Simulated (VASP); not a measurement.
Wanted: the native input for a VASP 6.6.1 run.

| Property | Result |
| --- | --- |
| Task | single point |
| Functional | PBE |
| Potentials or basis | VASP PAW PBE potentials, release 64 (Mn_pv, Hg) |
| Cutoff | 520 eV |
| k mesh | 3 × 3 × 10 |
| Occupations | fermi-dirac, width 0.05 eV |
| Spin | no spin polarisation |
| Dipole correction | no |
| Further INCAR settings | ALGO = Normal; EDIFF = 1e-06; NBANDS = 99 |

The structure of Mn2Hg5 lies in POSCAR:

```
Mn2Hg5
1.0
    9.7577000000      0.0000000000      0.0000000000
    0.0000000000      9.7577000000      0.0000000000
    0.0000000000      0.0000000000      2.9980000000
Mn Hg
4 10
Direct
    0.1800000000      0.6800000000      0.5000000000
    0.3200000000      0.1800000000      0.5000000000
    0.8200000000      0.3200000000      0.5000000000
    0.6800000000      0.8200000000      0.5000000000
    0.0630000000      0.2040000000      0.0000000000
    0.7960000000      0.0630000000      0.0000000000
    0.9370000000      0.7960000000      0.0000000000
    0.2040000000      0.9370000000      0.0000000000
    0.5630000000      0.2960000000      0.0000000000
    0.2960000000      0.4370000000      0.0000000000
    0.4370000000      0.7040000000      0.0000000000
    0.7040000000      0.5630000000      0.0000000000
    0.0000000000      0.5000000000      0.0000000000
    0.5000000000      0.0000000000      0.0000000000
```

The input as run:

INCAR

```
PREC = Accurate
ENCUT = 520
EDIFF = 1E-6
ISMEAR = -1
SIGMA = 0.05
LREAL = False
LASPH = True
NELM = 60
ALGO = Normal
ISIF = 2
LWAVE = False
LCHARG = True
GGA = PE
LELF = True
LVHAR = True
NBANDS = 99
```

KPOINTS

```
Automatic mesh
0
Gamma
  3 3 10
```

Potentials or basis: VASP PAW PBE potentials, release 64 (Mn_pv, Hg).

The run is started by

```console
$ cat potpaw_PBE.64/Mn_pv/POTCAR potpaw_PBE.64/Hg/POTCAR > POTCAR
$ mpirun -np 1 vasp_std > vasp.out
```

It gave:

```json
{
 "Pressure": "-4.9 GPa",
 "Largest force": "0.358 eV/Å",
 "Band gap on the k mesh": "zero (bands 86 and 87 overlap by 0.25 eV)"
}
```

Caveat: the stress differs along the axes, from -9 to -3 GPa; spin-orbit coupling is left out, which moves the levels of the heavy elements; the run has no spin polarisation.

Run time: 8.5 min on 1 thread of Intel(R) Xeon(R) Processor (Emerald Rapids) (shared host), peak memory 0.62 GiB.
